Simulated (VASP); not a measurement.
# Na (I4/mmm) in VASP: single point with PBEsol

Aim: the single point of Na with PBEsol.

Program: VASP 6.6.1. These are calculated values, not measurements. Logs are shortened: lines on timing, memory, paths and dates and some standing lists are left out, and cuts for length are marked.

### Step 1. The cell of the first run

It takes space group I4/mmm (No. 139, tetragonal). The conventional cell has a = 4.272 Å, b = 4.272 Å, c = 3.965 Å, α = 90.00°, β = 90.00°, γ = 90.00°. Within 4.7 Å of Na (site symmetry 4/mmm) lie 14 Na at 3.61 to 4.27 Å.

### Step 2. Single point, PBEsol

Contents of INCAR:

```
PREC = Accurate
ENCUT = 500
EDIFF = 1E-6
ISMEAR = 0
SIGMA = 0.1
LREAL = F
LASPH = T
NELM = 120
ALGO = Normal
ISIF = 2
LWAVE = F
LCHARG = F
GGA = PS
NBANDS = 10
GGA_COMPAT = F
```

Contents of KPOINTS:

```
Automatic mesh
0
Gamma
  8 8 8
```

Contents of POSCAR:

```
Na
1.0
   -2.1359946788      2.1359946788      1.9827450006
    2.1359946788     -2.1359946788      1.9827450006
    2.1359946788      2.1359946788     -1.9827450006
Na
1
Direct
    0.0000000000      0.0000000000      0.0000000000
```

Potentials or basis: VASP PAW PBE potentials, release 64 (Na_pv).

Run with:

```sh
$ cat potpaw_PBE.64/Na_pv/POTCAR > POTCAR
$ mpirun -np 1 vasp_std > vasp.out
```

OUTCAR:

```text
PREC = Accurate
   ENCUT = 500
   EDIFF = 1E-6
   ISMEAR = 0
   LREAL = F
   LASPH = T
   NELM = 120
   ISIF = 2
   GGA = PS

 ion  position               nearest neighbor table
   1  0.000  0.000  0.000-

  LATTYP: Found a body centered tetragonal cell.
 ALAT       =     4.2719893576
 C/A-ratio  =     0.9282537172

  Lattice vectors:

 A1 = (  -2.1359946788,   2.1359946788,   1.9827450006)
 A2 = (   2.1359946788,  -2.1359946788,   1.9827450006)
 A3 = (   2.1359946788,   2.1359946788,  -1.9827450006)

Analysis of symmetry for initial positions (statically):
=====================================================================
 Subroutine PRICEL returns:
 Original cell was already a primitive cell.

 Routine SETGRP: Setting up the symmetry group for a
 body centered tetragonal supercell.

 Subroutine GETGRP returns: Found 16 space group operations
 (whereof 16 operations were pure point group operations)
 out of a pool of 16 trial point group operations.

The static configuration has the point symmetry D_4h.

Analysis of symmetry for dynamics (positions and initial velocities):
=====================================================================
 Subroutine PRICEL returns:
 Original cell was already a primitive cell.

 Routine SETGRP: Setting up the symmetry group for a
 body centered tetragonal supercell.

 Subroutine GETGRP returns: Found 16 space group operations
 (whereof 16 operations were pure point group operations)
 out of a pool of 16 trial point group operations.

The dynamic configuration has the point symmetry D_4h.

 Subroutine INISYM returns: Found 16 space group operations
 (whereof 16 operations are pure point group operations),
 and found     1 'primitive' translations

----------------------------------------------------------------------------------------

                                     Primitive cell

  volume of cell :      36.1849

  direct lattice vectors                    reciprocal lattice vectors
    -2.135994679  2.135994679  1.982745001     0.000000000  0.234082980  0.252175645
     2.135994679 -2.135994679  1.982745001     0.234082980  0.000000000  0.252175645
     2.135994679  2.135994679 -1.982745001     0.234082980  0.234082980  0.000000000

  length of vectors
     3.613339767  3.613339767  3.613339767     0.344074698  0.344074698  0.331043325

  position of ions in fractional coordinates (direct lattice)
     0.000000000  0.000000000  0.000000000

  ion indices of the primitive-cell ions
   primitive index   ion index
                 1           1

----------------------------------------------------------------------------------------

 KPOINTS: Automatic mesh

Automatic generation of k-mesh.
 Grid dimensions read from file:
 generate k-points for:    8    8    8

 Generating k-lattice:

  Cartesian coordinates                     Fractional coordinates (reciprocal lattice)
     0.000000000  0.029260373  0.031521956     0.125000000 -0.000000000  0.000000000
     0.029260373  0.000000000  0.031521956    -0.000000000  0.125000000  0.000000000
     0.029260373  0.029260373  0.000000000     0.000000000  0.000000000  0.125000000

  Length of vectors
     0.043009337  0.043009337  0.041380416

  Shift w.r.t. Gamma in fractional coordinates (k-lattice)
     0.000000000  0.000000000  0.000000000

 Subroutine IBZKPT returns following result:
 ===========================================

 Found     59 irreducible k-points:

 Following reciprocal coordinates:
            Coordinates               Weight
  0.000000  0.000000  0.000000      1.000000
  0.125000  0.000000  0.000000      8.000000
  0.250000  0.000000  0.000000      8.000000
  0.375000 -0.000000  0.000000      8.000000
  0.500000  0.000000  0.000000      4.000000
  0.125000  0.125000  0.000000      8.000000
[... 16 lines left out ...]
  0.250000  0.125000  0.125000     16.000000
  0.375000  0.125000  0.125000      8.000000
 [... further k-points ...]
   k-points           NKPTS =     59   k-points in BZ     NKDIM =     59   number of bands    NBANDS=     10
   number of dos      NEDOS =    301   number of ions     NIONS =      1
   total plane-waves  NPLWV =  21952
   dimension x,y,z NGX =    28 NGY =   28 NGZ =   28
   dimension x,y,z NGXF=    56 NGYF=   56 NGZF=   56
   ions per type =               1
   NGX,Y,Z   is equivalent  to a cutoff of  12.88, 12.88, 12.88 a.u.
   NGXF,Y,Z  is equivalent  to a cutoff of  25.77, 25.77, 25.77 a.u.
 SYSTEM =  unknown system
   PREC   = accura    normal or accurate (medium, high low for compatibility)
   ISTART =      0    job   : 0-new  1-cont  2-samecut
   ICHARG =      2    charge: 1-file 2-atom 10-const
   ISPIN  =      1    spin polarized calculation?
   LNONCOLLINEAR =      F non collinear calculations
   LSORBIT =      F    spin-orbit coupling
   LASPH  =      T    aspherical Exc in radial PAW
   ENCUT  =  500.0 eV  36.75 Ry    6.06 a.u.   6.59  6.59  6.59*2*pi/ulx,y,z
   NELM   =    120;   NELMIN=  2; NELMDL= -5     # of ELM steps
   EDIFF  = 0.1E-05   stopping-criterion for ELM
   LREAL  =      F    real-space projection
   EDIFFG = 0.1E-04   stopping-criterion for IOM
   NSW    =      0    number of steps for IOM
   IBRION =     -1    ionic relax: 0-MD 1-quasi-New 2-CG
   NFREE  =      0    steps in history (QN), initial steepest desc. (CG)
   ISIF   =      2    stress and relaxation
   ISYM   =      2    0-nonsym 1-usesym 2-fastsym
   POTIM  = 0.5000    time-step for ionic-motion
   TEBEG  =    0.0;   TEEND  =   0.0 temperature during run
   PSTRESS=    0.0 pullay stress
   NELECT =       7.0000    total number of electrons
   NUPDOWN=      -1.0000    fix difference up-down
   EMIN   =  10.00;   EMAX   =-10.00  energy-range for DOS
   EFERMI =   0.00;   METHOD = LEGACY
   ISMEAR =     0;   SIGMA  =   0.10  broadening in eV -4-tet -1-fermi 0-gaus
   EFERMI_NEDOS =   21; number of points for ismear=-14 and -15
   IALGO  =     38    algorithm
   IMIX   =      4    mixing-type and parameters
     AMIX     =   0.40;   BMIX     =  1.00
     AMIX_MAG =   1.60;   BMIX_MAG =  1.00
  volume/ion in A,a.u.               =      36.18       244.19
  Fermi-wavevector in a.u.,A,eV,Ry     =   0.946815  1.789221 12.197060  0.896459
  Thomas-Fermi vector in A             =   2.074849
   LORBIT       =      0    0 simple, 1 ext, 2 COOP (PROOUT), +10 PAW based schemes
   GGA     = PS    functional components
   LHFCALC =     F    Hartree Fock is set to
   AEXX    =    0.0000 exact exchange contribution
   IVDW    =     0    specifies the selected vdW correction
   LEPSILON=     F    determine dielectric tensor
   LRPA    =     F    only Hartree local field effects (RPA)
 non-spin polarized calculation
 Gauss-broadening in eV      SIGMA  =   0.10
  energy-cutoff  :      500.00
  volume of cell :       36.18
 maximum number of plane-waves:       931
 NGX is ok and might be reduce to    28
   NGX = 13   NGY = 13   NGZ = 13

 number of electron       6.9999999 magnetization

 Free energy of the ion-electron system (eV)
  ---------------------------------------------------
  ext. energy  EPLUGINS =         0.00000000
  ---------------------------------------------------
  free energy    TOTEN  =        -1.39174732 eV

  energy without entropy =       -1.38755898  energy(sigma->0) =       -1.38965315

 E-fermi :   0.3978     XC(G=0):  -6.5653

 val. band max:        0.2272434195   @ k =   0.5000   0.2500   0.0000
 cond. band min:       0.3993912462   @ k =  -0.3750   0.3750   0.2500
 fundamental gap:      0.1721478268
 Fermi energy:         0.3977634552

 k-point     1 :       0.0000    0.0000    0.0000
  band No.  band energies     occupation
      1     -24.3932      2.00000
      2     -24.3921      2.00000
      3     -24.3921      2.00000
      4      -2.9545      2.00000
      5      11.5182      0.00000
      6      12.7052      0.00000
      7      12.7052      0.00000
      8      12.7287      0.00000
      9      13.2029      0.00000
     10      13.2029      0.00000

 k-point     2 :       0.1250    0.0000    0.0000
  band No.  band energies     occupation
      1     -24.3986      2.00000
      2     -24.3941      2.00000
      3     -24.3927      2.00000
      4      -2.6671      2.00000
      5       9.9367      0.00000
      6      10.5126      0.00000
      7      11.5362      0.00000
      8      11.5477      0.00000
      9      12.7989      0.00000
     10      14.1827      0.00000

 k-point     3 :       0.2500    0.0000    0.0000
  band No.  band energies     occupation
      1     -24.4125      2.00000
      2     -24.3990      2.00000
      3     -24.3932      2.00000
      4      -1.8148      2.00000
      5       6.7163      0.00000
      6       9.3615      0.00000
      7      10.3452      0.00000
      8      10.3901      0.00000
      9      11.8283      0.00000
     10      14.8122      0.00000

 k-point     4 :       0.3750   -0.0000    0.0000
  band No.  band energies     occupation
      1     -24.4263      2.00000
      2     -24.4038      2.00000
      3     -24.3937      2.00000
      4      -0.4264      2.00000
      5       3.8935      0.00000
      6       8.6266      0.00000
      7       9.6308      0.00000
      8       9.7006      0.00000
      9      11.0643      0.00000
     10      15.7661      0.00000

 k-point     5 :       0.5000    0.0000    0.0000
  band No.  band energies     occupation
      1     -24.4320      2.00000
      2     -24.4058      2.00000
      3     -24.3939      2.00000
      4       1.2348      0.00000
      5       1.7548      0.00000
      6       8.3763      0.00000
      7       9.3956      0.00000
      8       9.4740      0.00000
      9      10.7839      0.00000
     10      16.7709      0.00000

 k-point     6 :       0.1250    0.1250    0.0000
  band No.  band energies     occupation
      1     -24.4086      2.00000
      2     -24.3961      2.00000
      3     -24.3948      2.00000
      4      -2.0763      2.00000
      5       8.1018      0.00000
      6       8.5390      0.00000
      7      10.0340      0.00000
      8      12.0048      0.00000
      9      12.5286      0.00000
     10      13.9968      0.00000
[... 183 lines left out ...]
 k-point    21 :       0.5000    0.5000    0.0000
  band No.  band energies     occupation
      1     -24.4316      2.00000
      2     -24.4047      2.00000
      3     -24.3908      2.00000
      4       0.9481      0.00000
      5       1.4011      0.00000
      6       9.3708      0.00000
      7      10.4011      0.00000
      8      10.4684      0.00000
      9      11.2559      0.00000
     10      15.8877      0.00000

 k-point    22 :       0.1250    0.1250    0.1250
  band No.  band energies     occupation
      1     -24.4181      2.00000
      2     -24.3984      2.00000
      3     -24.3962      2.00000
      4      -1.2961      2.00000
      5       6.3745      0.00000
      6       6.8918      0.00000
      7       8.1887      0.00000
      8      13.8655      0.00000
      9      14.5515      0.00000
     10      14.6200      0.00000

 k-point    23 :       0.2500    0.1250    0.1250
  band No.  band energies     occupation
      1     -24.4247      2.00000
      2     -24.4041      2.00000
      3     -24.3986      2.00000
      4       0.0771      1.99999
      5       4.2993      0.00000
      6       5.7410      0.00000
      7       7.0572      0.00000
      8      13.5696      0.00000
      9      14.3029      0.00000
     10      16.2332      0.00000

 k-point    24 :       0.3750    0.1250    0.1250
  band No.  band energies     occupation
      1     -24.4263      2.00000
      2     -24.4080      2.00000
      3     -24.3991      2.00000
      4       1.7036      0.00000
      5       2.2432      0.00000
      6       5.4946      0.00000
      7       6.7314      0.00000
      8      13.3557      0.00000
      9      14.1291      0.00000
     10      17.2742      0.00000

 [... further k-points ...]

------------------------ aborting loop because EDIFF is reached ----------------------------------------

  FORCE on cell =-STRESS in cart. coord.  units (eV):
  Direction    XX          YY          ZZ          XY          YZ          ZX
  --------------------------------------------------------------------------------------
  -------------------------------------------------------------------------------------
  Total        0.0078595      0.0078595     -0.0103213      0.0000000     -0.0000000     -0.0000000
  in kB        0.3479987      0.3479987     -0.4570036      0.0000000     -0.0000000     -0.0000000
  external PRESSURE =       0.0796646 kB  Pullay stress =       0.0000000 kB

 VOLUME and BASIS-vectors are now :
 -----------------------------------------------------------------------------
  energy-cutoff  :      500.00
  volume of cell :       36.18
      direct lattice vectors                 reciprocal lattice vectors
    -2.135994679  2.135994679  1.982745001     0.000000000  0.234082980  0.252175645
     2.135994679 -2.135994679  1.982745001     0.234082980  0.000000000  0.252175645
     2.135994679  2.135994679 -1.982745001     0.234082980  0.234082980  0.000000000

 POSITION                                       TOTAL-FORCE (eV/Angst)
 -----------------------------------------------------------------------------------
      0.00000      0.00000      0.00000        -0.000000      0.000000     -0.000000
 -----------------------------------------------------------------------------------
    total drift:                               -0.000000     -0.000000      0.000000

  FREE ENERGIE OF THE ION-ELECTRON SYSTEM (eV)
  ---------------------------------------------------
  free  energy   TOTEN  =        -1.3917473152 eV

  energy  without entropy=       -1.3875589768  energy(sigma->0) =       -1.38965315
```

It took 13 s on 1 thread of AMD EPYC 7R13 (Zen 3), shared host; peak memory 0.12 GiB.

Results:

```
Free energy            : -1.3917 eV
Pressure               : 0.0 GPa
Band gap on the k mesh : zero (an odd number of electrons rules out a gap without spin polarisation)
```

Levels at points of the mesh, in eV from the Fermi level:
| k point | band 1 | band 2 | band 3 | band 4 | band 5 | band 6 | band 7 | band 8 |
| --- | --- | --- | --- | --- | --- | --- | --- | --- |
| (0.00, 0.00, 0.00) | -24.79 | -24.79 | -24.79 | -3.35 | 11.12 | 12.31 | 12.31 | 12.33 |
| (0.50, 0.00, 0.00) | -24.83 | -24.80 | -24.79 | 0.84 | 1.36 | 7.98 | 9.00 | 9.08 |
| (0.50, 0.50, 0.00) | -24.83 | -24.80 | -24.79 | 0.55 | 1.00 | 8.97 | 10.00 | 10.07 |
| (0.50, 0.50, 0.50) | -24.82 | -24.82 | -24.82 | 4.22 | 4.52 | 4.52 | 4.76 | 5.86 |

Caveat: the PAW data sets were made with another functional, which shifts forces and pressure a little.

The gap in the log of VASP goes by the Fermi energy; the results here count the filled bands.